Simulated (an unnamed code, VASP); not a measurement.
BaTe in VASP and in the unnamed code

```
Ba Te
1.0
     2.27825   -6.67719    0.00000
     2.27825    6.67719    0.00000
     0.00000    0.00000    5.41837
Ba Te
2 2
Direct
  0.87951 0.12049 0.25000
  0.12049 0.87951 0.75000
  0.61957 0.38043 0.25000
  0.38043 0.61957 0.75000
```

Change from the starting cell: species swapped into the YGa type (Cmcm, No. 63).

Alike in both runs: functional PBE; k mesh 6 × 6 × 6; occupations gaussian, width 0.02 eV; no spin polarisation.

The unnamed code relaxed the structure, and its values are those at the end. VASP's run is a single point on that final structure, the one shown.

|  | VASP | unnamed code |
| --- | --- | --- |
| version | VASP 6.6.1 | unnamed code |
| potentials or method | VASP PAW PBE potentials, release 64 (Ba_sv, Te) | scalar-relativistic, plane waves, PAW |
| plane-wave cutoff (eV) | 520 | 420 |
| valence electrons in the cell | 32 | 52 |

The unnamed code gave:

* gap on the k mesh at the Fermi level (eV): 1.36
* least direct gap on the mesh (eV): 1.36
* pressure (GPa): 0.0
* rms of the force components (eV/Å): 0.000

What did VASP give for the same quantities?

gap on the k mesh at the Fermi level (eV): 1.28; least direct gap on the mesh (eV): 1.28; pressure (GPa): 0.4; rms of the force components (eV/Å): 0.005.

The functional is the same, so the differences come from potentials, cutoffs and numerics. VASP's potentials hold 32 valence electrons a cell and the unnamed code's 52, so a difference there can come from the potentials and not from the codes.

Spin-orbit coupling is off throughout.

Time and hardware:

- unnamed code: 139 s of wall time on 1 thread of an Intel Xeon Platinum 8259CL (Skylake/Cascade Lake), started by `dft run input.yaml --threads 1 --pin off --max-ram 2560MiB --backend cpu --events-out ev --progress --plain --runs-dir out`.

Each run was timed once on a host shared with other jobs, which can slow it. The unnamed code's time covers its whole relaxation, of 8 steps. The unnamed code was a development build.
